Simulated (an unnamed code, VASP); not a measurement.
## Al2O3 in VASP and in the unnamed code

POSCAR

```
Al2O3
1.0
    4.6289547980      0.0000000000      0.0000000000
    0.0000000000      9.6087998480      0.0000000000
    0.0000000000      0.0000000000      2.9954281808
Al O
4 6
Direct
    0.4149577128      0.3307998771      0.5000000000
    0.5850422872      0.6692001229      0.5000000000
    0.9149577128      0.1692001229      0.0000000000
    0.0850422872      0.8307998771      0.0000000000
    0.7326465019      0.2226010515      0.5000000000
    0.0000000000      0.0000000000      0.0000000000
    0.7673534981      0.7226010515      0.0000000000
    0.2326465019      0.2773989485      0.0000000000
    0.2673534981      0.7773989485      0.5000000000
    0.5000000000      0.5000000000      0.5000000000
```

The input INCAR.step1:

```
  PREC = Accurate
  ENCUT = 520
  ISMEAR = 0
  SIGMA = 0.05
  LREAL = False
  LASPH = True
  NELM = 60
  NBANDS = 35
  GGA = PE
  ALGO = Normal
  EDIFF = 1E-4
  LWAVE = True
  LCHARG = False
```

File INCAR.step2:

```
  PREC = Accurate
  ENCUT = 520
  EDIFF = 1E-6
  ISMEAR = 0
  SIGMA = 0.05
  LREAL = False
  LASPH = True
  NELM = 60
  ALGO = Normal
  ISIF = 2
  LWAVE = False
  LCHARG = True
  METAGGA = R2SCAN
  LMIXTAU = True
  LELF = True
  LVHAR = True
  NBANDS = 35
  ISTART = 1
```

KPOINTS

```
regular mesh
0
Gamma
  6 4 8
```

Input for the unnamed code:

```yaml
crystal:
  lattice:
    - [4.628954798, 0.0, 0.0]
    - [0.0, 9.608799848, 0.0]
    - [0.0, 0.0, 2.9954281808]
  atoms:
    - { symbol: Al, position: [0.4149577128, 0.3307998771, 0.5] }
    - { symbol: Al, position: [0.5850422872, 0.6692001229, 0.5] }
    - { symbol: Al, position: [0.9149577128, 0.1692001229, 0.0] }
    - { symbol: Al, position: [0.0850422872, 0.8307998771, 0.0] }
    - { symbol: O, position: [0.7326465019, 0.2226010515, 0.5] }
    - { symbol: O, position: [0.0, 0.0, 0.0] }
    - { symbol: O, position: [0.7673534981, 0.7226010515, 0.0] }
    - { symbol: O, position: [0.2326465019, 0.2773989485, 0.0] }
    - { symbol: O, position: [0.2673534981, 0.7773989485, 0.5] }
    - { symbol: O, position: [0.5, 0.5, 0.5] }
basis:
  ecutwfc: 500
kpoints:
  mp_grid: { grid: [6, 4, 8] }
hamiltonian:
  xc: r2scan
scf:
  occupations: { method: gaussian, width: 0.05 }
output:
  forces: true
  stress: true
  eigenvalues: true
  write_density: true
  write_potential: true
  elf: true
  volumetric_format: npy
```

Alike in both runs: task single point; functional r2SCAN; k mesh 6 × 4 × 8; occupations gaussian, width 0.05 eV; no spin polarisation.

```csv
,VASP,unnamed code
version,VASP 6.6.1,unnamed code
potentials or method,"VASP PAW PBE potentials, release 64 (Al, O)","scalar-relativistic, plane waves, PAW"
plane-wave cutoff (eV),520,500
valence electrons in the cell,48,48
```

VASP gave:

| Property | Result |
| --- | --- |
| gap on the k mesh at the Fermi level (eV) | 4.12 |
| least direct gap on the mesh (eV) | 4.12 |
| pressure (GPa) | -0.1 |
| traceless stress, the component that is largest in VASP (GPa) | 0.33 |
| rms of the force components (eV/Å) | 0.022 |

Which values does the unnamed code return?

gap on the k mesh at the Fermi level (eV): 4.12; least direct gap on the mesh (eV): 4.12; pressure (GPa): 0.0; traceless stress, the component that is largest in VASP (GPa): 0.02; rms of the force components (eV/Å): 0.002.

VASP's potentials were made for PBE, not for r2SCAN. Atom by atom the forces differ by 0.021 eV/Å (rms over components).

Run times:

- unnamed code: 27 s of wall time on 2 threads of an Arm Neoverse V1, started by `dft run input.yaml --threads 2 --pin off --max-ram 5120MiB --backend cpu --events-out ev --progress --plain --runs-dir out`.

Each run was timed once on a shared host, so it is rough. A time includes anything else that the run computed. The unnamed code was a development build.
